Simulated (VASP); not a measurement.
# CsCr (Fm-3m) in VASP: single point with PBE

Aim: the single point of CsCr with PBE.

All numbers are computed with VASP 6.6.1; they aren't measurements. Logs are shortened: lines on timing, memory, paths and dates and some standing lists are left out, and cuts for length are marked.

### Step 1. The cell of the first run

Symmetry: Fm-3m, No. 225, cubic system. Conventional cell: a = 5.780 Å, b = 5.780 Å, c = 5.780 Å, α = 90.00°, β = 90.00°, γ = 90.00°. Within 3.8 Å of Cr (site symmetry m-3m) lie 6 Cs at 2.89 Å. Cs (site symmetry m-3m) has 6 Cr at 2.89 Å within 3.8 Å.

### Step 2. Single point, PBE

Input file INCAR:

```
SYSTEM = CsCr
ALGO = Normal
EDIFF = 1E-6
ENCUT = 500
GGA = PE
GGA_COMPAT = .FALSE.
ISIF = 2
ISMEAR = -1
LASPH = .TRUE.
LCHARG = .FALSE.
LREAL = .FALSE.
LWAVE = .FALSE.
NBANDS = 18
NELM = 120
PREC = Accurate
SIGMA = 0.1
```

Input file KPOINTS:

```
k-points
0
G
  10 10 10
  0 0 0
```

Input file POSCAR:

```
CsCr
1.0
    0.0000000000      2.8902220000      2.8902220000
    2.8902220000      0.0000000000      2.8902220000
    2.8902220000      2.8902220000      0.0000000000
Cr Cs
1 1
Direct
    0.0000000000      0.0000000000      0.0000000000
    0.5000000000      0.5000000000      0.5000000000
```

Potentials or basis: VASP PAW PBE potentials, release 64 (Cr_pv, Cs_sv).

On the command line:

```bash
$ cat potpaw_PBE.64/Cr_pv/POTCAR potpaw_PBE.64/Cs_sv/POTCAR > POTCAR
$ mpirun -np 1 vasp_std > vasp.out
```

OUTCAR:

```text
SYSTEM = CsCr
   EDIFF = 1E-6
   ENCUT = 500
   GGA = PE
   ISIF = 2
   ISMEAR = -1
   LASPH = .TRUE.
   LREAL = .FALSE.
   NELM = 120
   PREC = Accurate

 ion  position               nearest neighbor table
   1  0.000  0.000  0.000-   2 2.89   2 2.89   2 2.89   2 2.89   2 2.89   2 2.89
   2  0.500  0.500  0.500-   1 2.89   1 2.89   1 2.89   1 2.89   1 2.89   1 2.89

  LATTYP: Found a face centered cubic cell.
 ALAT       =     5.7804440000

  Lattice vectors:

 A1 = (   0.0000000000,   2.8902220000,   2.8902220000)
 A2 = (   2.8902220000,   0.0000000000,   2.8902220000)
 A3 = (   2.8902220000,   2.8902220000,   0.0000000000)

Analysis of symmetry for initial positions (statically):
=====================================================================
 Subroutine PRICEL returns:
 Original cell was already a primitive cell.

 Routine SETGRP: Setting up the symmetry group for a
 face centered cubic supercell.

 Subroutine GETGRP returns: Found 48 space group operations
 (whereof 48 operations were pure point group operations)
 out of a pool of 48 trial point group operations.

The static configuration has the point symmetry O_h .

Analysis of symmetry for dynamics (positions and initial velocities):
=====================================================================
 Subroutine PRICEL returns:
 Original cell was already a primitive cell.

 Routine SETGRP: Setting up the symmetry group for a
 face centered cubic supercell.

 Subroutine GETGRP returns: Found 48 space group operations
 (whereof 48 operations were pure point group operations)
 out of a pool of 48 trial point group operations.

The dynamic configuration has the point symmetry O_h .

 Subroutine INISYM returns: Found 48 space group operations
 (whereof 48 operations are pure point group operations),
 and found     1 'primitive' translations

----------------------------------------------------------------------------------------

                                     Primitive cell

  volume of cell :      48.2863

  direct lattice vectors                    reciprocal lattice vectors
     0.000000000  2.890222000  2.890222000    -0.172997092  0.172997092  0.172997092
     2.890222000  0.000000000  2.890222000     0.172997092 -0.172997092  0.172997092
     2.890222000  2.890222000  0.000000000     0.172997092  0.172997092 -0.172997092

  length of vectors
     4.087391151  4.087391151  4.087391151     0.299639752  0.299639752  0.299639752

  position of ions in fractional coordinates (direct lattice)
     0.000000000  0.000000000  0.000000000
     0.500000000  0.500000000  0.500000000

  ion indices of the primitive-cell ions
   primitive index   ion index
                 1           1
                 2           2

----------------------------------------------------------------------------------------

 KPOINTS: k-points

Automatic generation of k-mesh.
 Grid dimensions read from file:
 generate k-points for:   10   10   10

 Generating k-lattice:

  Cartesian coordinates                     Fractional coordinates (reciprocal lattice)
    -0.017299709  0.017299709  0.017299709     0.100000000  0.000000000  0.000000000
     0.017299709 -0.017299709  0.017299709     0.000000000  0.100000000  0.000000000
     0.017299709  0.017299709 -0.017299709     0.000000000  0.000000000  0.100000000

  Length of vectors
     0.029963975  0.029963975  0.029963975

  Shift w.r.t. Gamma in fractional coordinates (k-lattice)
     0.000000000  0.000000000  0.000000000

 Subroutine IBZKPT returns following result:
 ===========================================

 Found     47 irreducible k-points:

 Following reciprocal coordinates:
            Coordinates               Weight
  0.000000  0.000000  0.000000      1.000000
  0.100000  0.000000  0.000000      8.000000
  0.200000  0.000000  0.000000      8.000000
  0.300000  0.000000  0.000000      8.000000
  0.400000  0.000000  0.000000      8.000000
  0.500000  0.000000  0.000000      4.000000
[... 16 lines left out ...]
  0.300000  0.300000  0.000000      6.000000
  0.400000  0.300000  0.000000     24.000000
 [... further k-points ...]
   k-points           NKPTS =     47   k-points in BZ     NKDIM =     47   number of bands    NBANDS=     18
   number of dos      NEDOS =    301   number of ions     NIONS =      2
   total plane-waves  NPLWV =  27000
   dimension x,y,z NGX =    30 NGY =   30 NGZ =   30
   dimension x,y,z NGXF=    60 NGYF=   60 NGZF=   60
   ions per type =               1   1
   NGX,Y,Z   is equivalent  to a cutoff of  12.20, 12.20, 12.20 a.u.
   NGXF,Y,Z  is equivalent  to a cutoff of  24.40, 24.40, 24.40 a.u.
 SYSTEM =  CsCr
   PREC   = accura    normal or accurate (medium, high low for compatibility)
   ISTART =      0    job   : 0-new  1-cont  2-samecut
   ICHARG =      2    charge: 1-file 2-atom 10-const
   ISPIN  =      1    spin polarized calculation?
   LNONCOLLINEAR =      F non collinear calculations
   LSORBIT =      F    spin-orbit coupling
   LASPH  =      T    aspherical Exc in radial PAW
   ENCUT  =  500.0 eV  36.75 Ry    6.06 a.u.   7.45  7.45  7.45*2*pi/ulx,y,z
   NELM   =    120;   NELMIN=  2; NELMDL= -5     # of ELM steps
   EDIFF  = 0.1E-05   stopping-criterion for ELM
   LREAL  =      F    real-space projection
[... 7 lines left out ...]
   TEBEG  =    0.0;   TEEND  =   0.0 temperature during run
   PSTRESS=    0.0 pullay stress
   NELECT =      21.0000    total number of electrons
   NUPDOWN=      -1.0000    fix difference up-down
   EMIN   =  10.00;   EMAX   =-10.00  energy-range for DOS
   EFERMI =   0.00;   METHOD = LEGACY
   ISMEAR =    -1;   SIGMA  =   0.10  broadening in eV -4-tet -1-fermi 0-gaus
   EFERMI_NEDOS =   21; number of points for ismear=-14 and -15
   IALGO  =     38    algorithm
   IMIX   =      4    mixing-type and parameters
     AMIX     =   0.40;   BMIX     =  1.00
     AMIX_MAG =   1.60;   BMIX_MAG =  1.00
  volume/ion in A,a.u.               =      24.14       162.93
  Fermi-wavevector in a.u.,A,eV,Ry     =   1.240338  2.343899 20.931726  1.538438
  Thomas-Fermi vector in A             =   2.374783
   LORBIT       =      0    0 simple, 1 ext, 2 COOP (PROOUT), +10 PAW based schemes
   GGA     = PE    functional components
   LHFCALC =     F    Hartree Fock is set to
   AEXX    =    0.0000 exact exchange contribution
   IVDW    =     0    specifies the selected vdW correction
   LEPSILON=     F    determine dielectric tensor
   LRPA    =     F    only Hartree local field effects (RPA)
 non-spin polarized calculation
  energy-cutoff  :      500.00
  volume of cell :       48.29
 maximum number of plane-waves:      1244
 NGX is ok and might be reduce to    30

 number of electron      20.9999998 magnetization

 Free energy of the ion-electron system (eV)
  ---------------------------------------------------
  ext. energy  EPLUGINS =         0.00000000
  ---------------------------------------------------
  free energy    TOTEN  =        -3.69911261 eV

  energy without entropy =       -3.44041694  energy(sigma->0) =       -3.56976477

 E-fermi :   5.6702     XC(G=0): -10.5561

 val. band max:        5.6504989307   @ k =  -0.3000   0.4000   0.2000
 cond. band min:       5.6712023294   @ k =   0.5000   0.2000   0.0000
 fundamental gap:      0.0207033987
 Fermi energy:         5.6701997372

 k-point     1 :       0.0000    0.0000    0.0000
  band No.  band energies     occupation
      1     -36.8273      2.00000
      2     -36.8273      2.00000
      3     -36.8273      2.00000
      4     -17.1303      2.00000
      5      -3.1890      2.00000
      6      -3.1890      2.00000
[... 10 lines left out ...]
     17      12.3748      0.00000
     18      13.8659      0.00000

 k-point     2 :       0.1000    0.0000    0.0000
  band No.  band energies     occupation
      1     -36.8279      2.00000
      2     -36.8274      2.00000
      3     -36.8274      2.00000
      4     -17.1026      2.00000
      5      -3.4545      2.00000
      6      -3.2393      2.00000
[... 10 lines left out ...]
     17      12.6180      0.00000
     18      12.6182      0.00000

 k-point     3 :       0.2000    0.0000    0.0000
  band No.  band energies     occupation
      1     -36.8296      2.00000
      2     -36.8276      2.00000
      3     -36.8276      2.00000
      4     -17.0286      2.00000
      5      -4.0580      2.00000
      6      -3.3656      2.00000
[... 10 lines left out ...]
     17      12.2387      0.00000
     18      12.2387      0.00000

 k-point     4 :       0.3000    0.0000    0.0000
  band No.  band energies     occupation
      1     -36.8316      2.00000
      2     -36.8279      2.00000
      3     -36.8279      2.00000
      4     -16.9341      2.00000
      5      -4.6873      2.00000
      6      -3.5118      2.00000
[... 10 lines left out ...]
     17      12.5292      0.00000
     18      12.5292      0.00000

 k-point     5 :       0.4000    0.0000    0.0000
  band No.  band energies     occupation
      1     -36.8333      2.00000
      2     -36.8281      2.00000
      3     -36.8281      2.00000
      4     -16.8552      2.00000
      5      -5.1366      2.00000
      6      -3.6233      2.00000
[... 10 lines left out ...]
     17      13.0357      0.00000
     18      13.0357      0.00000

 k-point     6 :       0.5000    0.0000    0.0000
  band No.  band energies     occupation
      1     -36.8339      2.00000
      2     -36.8282      2.00000
      3     -36.8282      2.00000
      4     -16.8244      2.00000
      5      -5.2978      2.00000
      6      -3.6644      2.00000
[... 307 lines left out ...]
 k-point    21 :      -0.3000    0.2000    0.0000
  band No.  band energies     occupation
      1     -36.8323      2.00000
      2     -36.8295      2.00000
      3     -36.8281      2.00000
      4     -16.8390      2.00000
      5      -4.8812      2.00000
      6      -4.0131      2.00000
[... 10 lines left out ...]
     17      12.0630      0.00000
     18      14.1245      0.00000

 k-point    22 :      -0.2000    0.2000    0.0000
  band No.  band energies     occupation
      1     -36.8313      2.00000
      2     -36.8290      2.00000
      3     -36.8278      2.00000
      4     -16.9079      2.00000
      5      -4.6229      2.00000
      6      -3.7964      2.00000
[... 10 lines left out ...]
     17      11.6376      0.00000
     18      13.9428      0.00000

 k-point    23 :       0.3000    0.3000    0.0000
  band No.  band energies     occupation
      1     -36.8311      2.00000
      2     -36.8288      2.00000
      3     -36.8288      2.00000
      4     -16.8918      2.00000
      5      -4.6138      2.00000
      6      -3.6636      2.00000
[... 10 lines left out ...]
     17      10.9491      0.00000
     18      14.1103      0.00000

 k-point    24 :       0.4000    0.3000    0.0000
  band No.  band energies     occupation
      1     -36.8318      2.00000
      2     -36.8292      2.00000
      3     -36.8291      2.00000
      4     -16.8388      2.00000
      5      -4.7834      2.00000
      6      -3.8323      2.00000
[... 10 lines left out ...]
     17      11.8019      0.00000
     18      14.1174      0.00000

 [... further k-points ...]
[... 5 lines left out ...]
  --------------------------------------------------------------------------------------
  -------------------------------------------------------------------------------------
  Total        1.3574734      1.3574734      1.3574734     -0.0000000     -0.0000000      0.0000000
  in kB       45.0420666     45.0420666     45.0420666     -0.0000000     -0.0000000      0.0000000
  external PRESSURE =      45.0420666 kB  Pullay stress =       0.0000000 kB

 VOLUME and BASIS-vectors are now :
 -----------------------------------------------------------------------------
  energy-cutoff  :      500.00
  volume of cell :       48.29
      direct lattice vectors                 reciprocal lattice vectors
     0.000000000  2.890222000  2.890222000    -0.172997092  0.172997092  0.172997092
     2.890222000  0.000000000  2.890222000     0.172997092 -0.172997092  0.172997092
     2.890222000  2.890222000  0.000000000     0.172997092  0.172997092 -0.172997092

 POSITION                                       TOTAL-FORCE (eV/Angst)
 -----------------------------------------------------------------------------------
      0.00000      0.00000      0.00000        -0.000000      0.000000      0.000000
      2.89022      2.89022      2.89022         0.000000     -0.000000     -0.000000
 -----------------------------------------------------------------------------------
    total drift:                               -0.000000      0.000000      0.000000

  FREE ENERGIE OF THE ION-ELECTRON SYSTEM (eV)
  ---------------------------------------------------
  free  energy   TOTEN  =        -3.6991126112 eV

  energy  without entropy=       -3.4404169369  energy(sigma->0) =       -3.56976477
```

It took 42 s on 1 thread of Intel Xeon 8481C, shared host; peak memory 0.19 GiB.

What came out:

| Item | Value |
| --- | --- |
| Free energy | -3.6991 eV |
| Pressure | 4.5 GPa |
| Band gap on the k mesh | zero (an odd number of electrons rules out a gap without spin polarisation) |

Caveat: the cell stands under pressure; spin-orbit coupling is left out, which moves the levels of the heavy elements; the run has no spin polarisation. Spin polarisation is off, so any magnetic state and its effect on volume and gap are missing.

The gap in the log of VASP goes by the Fermi energy; the results here count the filled bands.